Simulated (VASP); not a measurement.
# PbSe in VASP: further runs

PbSe is run at these levels: PBE+D3(BJ); tasks: single point.

Program: VASP 6.6.1. These are calculated values, not measurements. Logs are shortened: lines on timing, memory, paths and dates and some standing lists are left out, and cuts for length are marked.

### 1 The cell of the first run

The cell holds a slab with vacuum, 4 atoms: a = 4.378 Å, b = 4.374 Å, c = 20.845 Å, α = 90.00°, β = 90.00°, γ = 90.00°.

### 2 Single point, PBE+D3(BJ)

INCAR

```
SYSTEM = PbSe
PREC = Accurate ; ENCUT = 400
EDIFF = 1E-6 ; ISMEAR = 0
SIGMA = 0.05 ; LREAL = .False.
LASPH = .True. ; NELM = 120
ALGO = Normal ; ISIF = 2
LWAVE = .False. ; LCHARG = .False.
LDIPOL = .True. ; IDIPOL = 3
DIPOL = 0.5 0.5 0.500 ; GGA = PE
IVDW = 12 ; NBANDS = 28
GGA_COMPAT = .False. ; NELMDL = -8
```

KPOINTS

```
Automatic mesh
0
Gamma
  6 6 1
  0 0 0
```

POSCAR

```
PbSe
1.0
    4.3779738953      0.0000000000      0.0000000000
    0.0000000000      4.3738038275      0.0000000000
    0.0000000000      0.0000000000     20.8451408417
Pb Se
2 2
Direct
    0.0301014273      0.2500000000      0.5669670757
    0.5301045150      0.7500000000      0.4330292634
    0.5299017337      0.7500000000      0.5682447018
    0.0298923240      0.2500000000      0.4317552982
```

Potentials or basis: VASP PAW PBE potentials, release 64 (Pb_d, Se).

Command:

```bash
cat potpaw_PBE.64/Pb_d/POTCAR potpaw_PBE.64/Se/POTCAR > POTCAR
mpirun -np 1 vasp_std > vasp.out
```

OUTCAR:

```text
SYSTEM = PbSe
   PREC = Accurate
   ENCUT = 400
   EDIFF = 1E-6
   ISMEAR = 0
   LREAL = .False.
   LASPH = .True.
   NELM = 120
   ISIF = 2
   GGA = PE
   IVDW = 12
   NELMDL = -8
 IVDW          = 12

 ion  position               nearest neighbor table
   1  0.030  0.250  0.567-   4 2.82   3 3.09   3 3.09   3 3.09   3 3.09
   2  0.530  0.750  0.433-   3 2.82   4 3.09   4 3.09   4 3.09   4 3.09
   3  0.530  0.750  0.568-   2 2.82   1 3.09   1 3.09   1 3.09   1 3.09
   4  0.030  0.250  0.432-   1 2.82   2 3.09   2 3.09   2 3.09   2 3.09

  LATTYP: Found a simple orthorhombic cell.
 ALAT       =     4.3738038275
 B/A-ratio  =     1.0009534190
 C/A-ratio  =     4.7659066716

  Lattice vectors:

 A1 = (   0.0000000000,  -4.3738038275,   0.0000000000)
 A2 = (   4.3779738953,   0.0000000000,   0.0000000000)
 A3 = (   0.0000000000,   0.0000000000,  20.8451408417)

Analysis of symmetry for initial positions (statically):
=====================================================================
 Subroutine PRICEL returns:
 Original cell was already a primitive cell.

 Routine SETGRP: Setting up the symmetry group for a
 simple orthorhombic supercell.

 Subroutine GETGRP returns: Found  2 space group operations
 (whereof  1 operations were pure point group operations)
 out of a pool of  8 trial point group operations.

The static configuration has the point symmetry C_1 .
 The point group associated with its full space group is C_1h.

Analysis of symmetry for dynamics (positions and initial velocities):
=====================================================================
 Subroutine PRICEL returns:
 Original cell was already a primitive cell.

 Routine SETGRP: Setting up the symmetry group for a
 simple orthorhombic supercell.

 Subroutine GETGRP returns: Found  2 space group operations
 (whereof  1 operations were pure point group operations)
 out of a pool of  8 trial point group operations.

The dynamic configuration has the point symmetry C_1 .
 The point group associated with its full space group is C_1h.

 Subroutine INISYM returns: Found  2 space group operations
 (whereof  1 operations are pure point group operations),
 and found     1 'primitive' translations

----------------------------------------------------------------------------------------

                                     Primitive cell

  volume of cell :     399.1511

  direct lattice vectors                    reciprocal lattice vectors
     4.377973895  0.000000000  0.000000000     0.228416163  0.000000000  0.000000000
     0.000000000  4.373803827  0.000000000     0.000000000  0.228633940  0.000000000
     0.000000000  0.000000000 20.845140842     0.000000000  0.000000000  0.047972811

  length of vectors
     4.377973895  4.373803827 20.845140842     0.228416163  0.228633940  0.047972811

  position of ions in fractional coordinates (direct lattice)
     0.030101427  0.250000000  0.566967076
     0.530104515  0.750000000  0.433029263
     0.529901734  0.750000000  0.568244702
     0.029892324  0.250000000  0.431755298

  ion indices of the primitive-cell ions
   primitive index   ion index
                 1           1
                 2           2
                 3           3
                 4           4

----------------------------------------------------------------------------------------

 KPOINTS: Automatic mesh

Automatic generation of k-mesh.
 Grid dimensions read from file:
 generate k-points for:    6    6    1

 Generating k-lattice:

  Cartesian coordinates                     Fractional coordinates (reciprocal lattice)
     0.038069361  0.000000000  0.000000000     0.166666667  0.000000000  0.000000000
     0.000000000  0.038105657  0.000000000     0.000000000  0.166666667  0.000000000
     0.000000000  0.000000000  0.047972811     0.000000000  0.000000000  1.000000000

  Length of vectors
     0.038069361  0.038105657  0.047972811

  Shift w.r.t. Gamma in fractional coordinates (k-lattice)
     0.000000000  0.000000000  0.000000000

 Subroutine IBZKPT returns following result:
 ===========================================

 Found     16 irreducible k-points:

 Following reciprocal coordinates:
            Coordinates               Weight
  0.000000  0.000000  0.000000      1.000000
  0.166667  0.000000  0.000000      2.000000
  0.333333  0.000000  0.000000      2.000000
  0.500000  0.000000  0.000000      1.000000
  0.000000  0.166667  0.000000      2.000000
  0.166667  0.166667  0.000000      4.000000
[... 8 lines left out ...]
  0.333333  0.500000  0.000000      2.000000
  0.500000  0.500000  0.000000      1.000000
   k-points           NKPTS =     16   k-points in BZ     NKDIM =     16   number of bands    NBANDS=     28
   number of dos      NEDOS =    301   number of ions     NIONS =      4
   total plane-waves  NPLWV = 126000
   dimension x,y,z NGX =    30 NGY =   30 NGZ =  140
   dimension x,y,z NGXF=    60 NGYF=   60 NGZF=  280
   ions per type =               2   2
   NGX,Y,Z   is equivalent  to a cutoff of  11.39, 11.40, 11.17 a.u.
   NGXF,Y,Z  is equivalent  to a cutoff of  22.78, 22.81, 22.33 a.u.
 SYSTEM =  PbSe
   PREC   = accura    normal or accurate (medium, high low for compatibility)
   ISTART =      0    job   : 0-new  1-cont  2-samecut
   ICHARG =      2    charge: 1-file 2-atom 10-const
   ISPIN  =      1    spin polarized calculation?
   LNONCOLLINEAR =      F non collinear calculations
   LSORBIT =      F    spin-orbit coupling
   LASPH  =      T    aspherical Exc in radial PAW
   ENCUT  =  400.0 eV  29.40 Ry    5.42 a.u.   7.14  7.13 33.99*2*pi/ulx,y,z
   NELM   =    120;   NELMIN=  2; NELMDL= -8     # of ELM steps
   EDIFF  = 0.1E-05   stopping-criterion for ELM
   LREAL  =      F    real-space projection
   EDIFFG = 0.1E-04   stopping-criterion for IOM
   NSW    =      0    number of steps for IOM
   IBRION =     -1    ionic relax: 0-MD 1-quasi-New 2-CG
   NFREE  =      0    steps in history (QN), initial steepest desc. (CG)
   ISIF   =      2    stress and relaxation
   ISYM   =      2    0-nonsym 1-usesym 2-fastsym
   POTIM  = 0.5000    time-step for ionic-motion
   TEBEG  =    0.0;   TEEND  =   0.0 temperature during run
   PSTRESS=    0.0 pullay stress
   NELECT =      40.0000    total number of electrons
   NUPDOWN=      -1.0000    fix difference up-down
   EMIN   =  10.00;   EMAX   =-10.00  energy-range for DOS
   EFERMI =   0.00;   METHOD = LEGACY
   ISMEAR =     0;   SIGMA  =   0.05  broadening in eV -4-tet -1-fermi 0-gaus
   EFERMI_NEDOS =   21; number of points for ismear=-14 and -15
   IALGO  =     38    algorithm
   IMIX   =      4    mixing-type and parameters
     AMIX     =   0.40;   BMIX     =  1.00
     AMIX_MAG =   1.60;   BMIX_MAG =  1.00
  volume/ion in A,a.u.               =      99.79       673.40
  Fermi-wavevector in a.u.,A,eV,Ry     =   0.760412  1.436971  7.867252  0.578227
  Thomas-Fermi vector in A             =   1.859424
   LORBIT       =      0    0 simple, 1 ext, 2 COOP (PROOUT), +10 PAW based schemes
   GGA     = PE    functional components
   LHFCALC =     F    Hartree Fock is set to
   AEXX    =    0.0000 exact exchange contribution
   IVDW    =    12    specifies the selected vdW correction
   LEPSILON=     F    determine dielectric tensor
   LRPA    =     F    only Hartree local field effects (RPA)
 non-spin polarized calculation
 Gauss-broadening in eV      SIGMA  =   0.05
  energy-cutoff  :      400.00
  volume of cell :      399.15
 maximum number of plane-waves:      7308
 NGX is ok and might be reduce to    30
   NGX = 15   NGY = 15   NGZ = 67

 number of electron      39.9999995 magnetization

 dipolmoment           0.000000      0.000000      0.000020 electrons x Angstroem

 Free energy of the ion-electron system (eV)
  ---------------------------------------------------
  ext. energy  EPLUGINS =         0.00000000
  ---------------------------------------------------
  free energy    TOTEN  =       -16.10230713 eV

  energy without entropy =      -16.10230713  energy(sigma->0) =      -16.10230713

 E-fermi :  -1.7958     XC(G=0):  -3.2766

 val. band max:       -2.0586571772   @ k =   0.5000   0.0000   0.0000
 cond. band min:      -0.3651173902   @ k =   0.0000   0.5000   0.0000
 fundamental gap:      1.6935397870
 Fermi energy:        -1.7958405876

 k-point     1 :       0.0000    0.0000    0.0000
  band No.  band energies     occupation
      1     -18.4044      2.00000
      2     -18.3078      2.00000
      3     -18.2999      2.00000
      4     -18.2921      2.00000
      5     -18.2873      2.00000
      6     -18.2865      2.00000
[... 20 lines left out ...]
     27       3.0355      0.00000
     28       3.2283      0.00000

 k-point     2 :       0.1667    0.0000    0.0000
  band No.  band energies     occupation
      1     -18.3914      2.00000
      2     -18.3020      2.00000
      3     -18.3017      2.00000
      4     -18.2934      2.00000
      5     -18.2900      2.00000
      6     -18.2870      2.00000
[... 20 lines left out ...]
     27       2.9774      0.00000
     28       3.0399      0.00000

 k-point     3 :       0.3333    0.0000    0.0000
  band No.  band energies     occupation
      1     -18.3615      2.00000
      2     -18.3113      2.00000
      3     -18.3038      2.00000
      4     -18.3003      2.00000
      5     -18.2925      2.00000
      6     -18.2802      2.00000
[... 20 lines left out ...]
     27       3.0926      0.00000
     28       3.5684      0.00000

 k-point     4 :       0.5000    0.0000    0.0000
  band No.  band energies     occupation
      1     -18.3316      2.00000
      2     -18.3315      2.00000
      3     -18.3074      2.00000
      4     -18.3073      2.00000
      5     -18.2855      2.00000
      6     -18.2855      2.00000
[... 20 lines left out ...]
     27       3.9859      0.00000
     28       3.9860      0.00000

 k-point     5 :       0.0000    0.1667    0.0000
  band No.  band energies     occupation
      1     -18.3913      2.00000
      2     -18.3020      2.00000
      3     -18.3015      2.00000
      4     -18.2934      2.00000
      5     -18.2899      2.00000
      6     -18.2871      2.00000
[... 20 lines left out ...]
     27       2.9767      0.00000
     28       3.0404      0.00000

 k-point     6 :       0.1667    0.1667    0.0000
  band No.  band energies     occupation
      1     -18.3828      2.00000
      2     -18.3082      2.00000
      3     -18.2974      2.00000
      4     -18.2953      2.00000
      5     -18.2907      2.00000
      6     -18.2872      2.00000
[... 215 lines left out ...]
      5     -18.2857      2.00000
      6     -18.2856      2.00000
[... 20 lines left out ...]
     27       3.9886      0.00000
     28       3.9887      0.00000

 k-point    14 :       0.1667    0.5000    0.0000
  band No.  band energies     occupation
      1     -18.3472      2.00000
      2     -18.3472      2.00000
      3     -18.3023      2.00000
      4     -18.3023      2.00000
      5     -18.2860      2.00000
      6     -18.2860      2.00000
[... 20 lines left out ...]
     27       4.0647      0.00000
     28       4.0648      0.00000

 k-point    15 :       0.3333    0.5000    0.0000
  band No.  band energies     occupation
      1     -18.3780      2.00000
      2     -18.3780      2.00000
      3     -18.2991      2.00000
      4     -18.2991      2.00000
      5     -18.2845      2.00000
      6     -18.2845      2.00000
[... 20 lines left out ...]
     27       3.9019      0.00000
     28       3.9020      0.00000

 k-point    16 :       0.5000    0.5000    0.0000
  band No.  band energies     occupation
      1     -18.3931      2.00000
      2     -18.3930      2.00000
      3     -18.3006      2.00000
      4     -18.3006      2.00000
      5     -18.2827      2.00000
      6     -18.2827      2.00000
[... 20 lines left out ...]
     27       4.4233      0.00000
     28       4.4233      0.00000

------------------------ aborting loop because EDIFF is reached ----------------------------------------

 vacuum level on the upper side and lower side of the slab       (xc-potential included)        -0.113        -0.113

 Edisp (eV)   -0.94669

 E8    (eV) :    -0.4654

  FORCE on cell =-STRESS in cart. coord.  units (eV):
  Direction    XX          YY          ZZ          XY          YZ          ZX
  --------------------------------------------------------------------------------------
  -------------------------------------------------------------------------------------
  Total      -0.13208    -0.10769    -0.03949     0.00000     0.00000    -0.00009
  in kB      -0.53016    -0.43227    -0.15849     0.00000     0.00000    -0.00036
  external pressure =       -0.37 kB  Pullay stress =        0.00 kB

 VOLUME and BASIS-vectors are now :
 -----------------------------------------------------------------------------
  energy-cutoff  :      400.00
  volume of cell :      399.15
      direct lattice vectors                 reciprocal lattice vectors
     4.377973895  0.000000000  0.000000000     0.228416163  0.000000000  0.000000000
     0.000000000  4.373803827  0.000000000     0.000000000  0.228633940  0.000000000
     0.000000000  0.000000000 20.845140842     0.000000000  0.000000000  0.047972811

 POSITION                                       TOTAL-FORCE (eV/Angst)
 -----------------------------------------------------------------------------------
      0.13178      1.09345     11.81851        -0.000647      0.000000      0.001262
      2.32078      3.28035      9.02656        -0.000684      0.000000     -0.000815
      2.31990      3.28035     11.84514         0.000615      0.000000      0.005034
      0.13087      1.09345      9.00000         0.000717      0.000000     -0.005481
 -----------------------------------------------------------------------------------
    total drift:                               -0.000567      0.000000      0.000004

  FREE ENERGIE OF THE ION-ELECTRON SYSTEM (eV)
  ---------------------------------------------------
  free  energy   TOTEN  =       -17.0489954646 eV

  energy  without entropy=      -17.0489954646  energy(sigma->0) =      -17.04899546

 vacuum level on the upper side and lower side of the slab         2.523         2.523
```

It used 170 s of CPU time on 1 thread of Intel Xeon 8259CL (shared host).

Results:

```yaml
Free_energy: -17.0490 eV
Largest_force: 0.006 eV/Å
Band_gap_on_the_k_mesh: 1.69 eV (least direct gap 1.70 eV)
Dispersion_energy_per_atom: -0.237 eV
```

Forces on the atoms (eV/Å):
```
Pb  -0.001  0.000  0.001
Pb  -0.001  0.000 -0.001
Se   0.001  0.000  0.005
Se   0.001  0.000 -0.005
```

Caveat: spin-orbit coupling is left out, which moves the levels of the heavy elements.

### 3 Single point, PBE+D3(BJ)

This run uses another cell than the first one.

INCAR

```
SYSTEM = PbSe
PREC = Accurate
ENCUT = 400
EDIFF = 1E-6
ISMEAR = 0
SIGMA = 0.05
LREAL = .FALSE.
LASPH = .TRUE.
NELM = 120
ALGO = Normal
ISIF = 2
LWAVE = .FALSE.
LCHARG = .FALSE.
LDIPOL = .TRUE.
IDIPOL = 3
DIPOL = 0.5 0.5 0.500
GGA = PE
IVDW = 12
NBANDS = 28
GGA_COMPAT = .FALSE.
NELMDL = -8
```

KPOINTS

```
Automatic mesh
0
G
  7 8 1
  0 0 0
```

POSCAR

```
PbSe
1.0
    4.3779738953      0.0000000000      0.0000000000
    0.0000000000      4.3738038275      0.0000000000
    0.0000000000      0.0000000000     21.0579998017
Pb Se
2 2
Direct
    0.0301014273      0.2500000000      0.5662910635
    0.5301045150      0.7500000000      0.4337071245
    0.5299017337      0.7500000000      0.5675557751
    0.0298923240      0.2500000000      0.4324460369
```

Potentials or basis: VASP PAW PBE potentials, release 64 (Pb_d, Se).

Command:

```bash
cat potpaw_PBE.64/Pb_d/POTCAR potpaw_PBE.64/Se/POTCAR > POTCAR
mpirun -np 1 vasp_std > vasp.out
```

It took 5.6 min on 1 thread of Intel Xeon 8259CL, shared host; peak memory 0.43 GiB.

The run converged. Its results:

```
Free energy                : -17.0443 eV
Largest force              : 0.006 eV/Å
Band gap on the k mesh     : 1.28 eV
Dispersion energy per atom : -0.237 eV
```

Forces on the atoms (eV/Å):
```
Pb  -0.001  0.000  0.004
Pb  -0.001  0.000 -0.004
Se   0.001  0.000  0.006
Se   0.001  0.000 -0.006
```

Levels at points of the mesh, in eV from the valence-band top:
| k point | band 18 | band 19 | band 20 | band 21 | band 22 | band 23 |
| --- | --- | --- | --- | --- | --- | --- |
| (0.00, 0.00, 0.00) | -1.52 | -1.51 | -0.57 | 1.86 | 3.93 | 4.46 |
| (0.00, 0.50, 0.00) | -1.06 | -0.24 | -0.24 | 1.46 | 1.46 | 2.37 |

Caveat: spin-orbit coupling is left out, which moves the levels of the heavy elements.
